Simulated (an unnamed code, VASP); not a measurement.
# Two plane-wave programs on Re

```
CELL_PARAMETERS angstrom
2.55175 0.00000 0.00000
0.00000 2.55175 0.00000
0.00000 0.00000 2.55175
ATOMIC_POSITIONS crystal
Re 0.00000 0.00000 0.00000
```

Alike in both runs: task relaxation of cell and atoms; functional r2SCAN; k mesh 22 × 22 × 22; occupations gaussian, width 0.1 eV; no spin polarisation.

```csv
,VASP,unnamed code
version,VASP 6.6.1,unnamed code
potentials or method,"VASP PAW PBE potentials, release 64 (Re)","scalar-relativistic, plane waves, PAW"
plane-wave cutoff (eV),600,500
valence electrons in the cell,7,15
```

The unnamed code gave:

| Quantity | Value |
| --- | --- |
| gap on the k mesh at the Fermi level, each at its own relaxed structure (eV) | none |
| relaxed volume (Å³/atom) | 16.82 |
| relaxed length of the cell vector where the two differ most in proportion (Å) | 2.562 |

**Question.** Estimate VASP's values.

**Answer.** gap on the k mesh at the Fermi level, each at its own relaxed structure (eV): none; relaxed volume (Å³/atom): 16.77; relaxed length of the cell vector where the two differ most in proportion (Å): 2.560.

VASP's potentials were made for PBE, not for r2SCAN. A gap of «none» marks a metal or a gap that the smearing closes. VASP's potentials hold 7 valence electrons a cell and the unnamed code's 15, so a difference there can come from the potentials and not from the codes.

Spin-orbit coupling is off throughout.
